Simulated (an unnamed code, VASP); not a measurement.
One calculation of NaHF2, two programs

INCAR

```
  PREC = Accurate
  ENCUT = 520
  EDIFF = 1E-8
  ISMEAR = -1
  SIGMA = 0.02
  LREAL = False
  LASPH = True
  NELM = 60
  ALGO = Normal
  ISIF = 2
  LWAVE = False
  LCHARG = False
  LEFG = True
  NBANDS = 19
```

File KPOINTS:

```
Automatic mesh
0
Gamma
  10 10 10
```

The input POSCAR:

```
NaHF2
1.0
    1.7398922078      1.0045272345      4.6695925921
   -1.7398922078      1.0045272345      4.6695925921
    0.0000000000     -2.0090544691      4.6695925921
Na H F
1 1 2
Direct
    0.0000000000      0.0000000000      0.0000000000
    0.5000000000      0.5000000000      0.5000000000
    0.4100000000      0.4100000000      0.4100000000
    0.5900000000      0.5900000000      0.5900000000
```

Input for the unnamed code:

```yaml
crystal:
  lattice:
    - [1.7398922078, 1.0045272345, 4.6695925921]
    - [-1.7398922078, 1.0045272345, 4.6695925921]
    - [0.0, -2.0090544691, 4.6695925921]
  atoms:
    - { symbol: Na, position: [0.0, 0.0, 0.0] }
    - { symbol: H, position: [0.5, 0.5, 0.5] }
    - { symbol: F, position: [0.41, 0.41, 0.41] }
    - { symbol: F, position: [0.59, 0.59, 0.59] }
kpoints:
  mp_grid: { grid: [10, 10, 10] }
scf:
  occupations: { method: fermi_dirac, width: 0.02 }
hamiltonian:
  xc: lda
  pseudopotentials: { kind: all_electron, datasets: crystal }
output:
  forces: true
  stress: true
  eigenvalues: true
  efg: { contact_densities: true }
```

Change from the starting cell: volume scaled by 1.02, crystal datasets.

Alike in both runs: task electric field gradients; functional LDA; k mesh 10 × 10 × 10; occupations fermi-dirac, width 0.02 eV; no spin polarisation.

|  | VASP | unnamed code |
| --- | --- | --- |
| version | VASP 6.6.1 | unnamed code |
| potentials or method | VASP PAW LDA potentials, release 64 (Na_pv, H, F), cutoff 520 eV | all-electron PAW with datasets made for the crystal, scalar-relativistic |

VASP gave:

| Quantity | Value |
| --- | --- |
| gap on the k mesh at the Fermi level (eV) | 6.25 |
| pressure (GPa) | -7.7 |
| traceless stress, the component that is largest in VASP (GPa) | -11.15 |
| rms of the force components (eV/Å) | 0.886 |
| size of Vzz on the site where it differs most (V/Å²) | 119.6 |

Q: Estimate the unnamed code's values.

A: gap on the k mesh at the Fermi level (eV): 6.27; pressure (GPa): -7.6; traceless stress, the component that is largest in VASP (GPa): -11.50; rms of the force components (eV/Å): 0.905; size of Vzz on the site where it differs most (V/Å²): 116.7.

LDA's correlation is that of Perdew and Zunger in VASP and of Perdew and Wang (1992) in the unnamed code. Atom by atom the forces differ by 0.019 eV/Å (rms over components). The unnamed code ran all-electron here, and VASP with PAW potentials.

Time and hardware:

- unnamed code: 31 s of wall time on 1 thread of an Arm Neoverse V2, started by `dft run input.yaml --threads 1 --pin off --max-ram 4096MiB --backend cpu --events-out ev --progress --plain --runs-dir out`.

Each time is that of a single run on a shared host, so it is rough. A time includes anything else that the run computed. The unnamed code was a development build. These times show the scale of the cost.
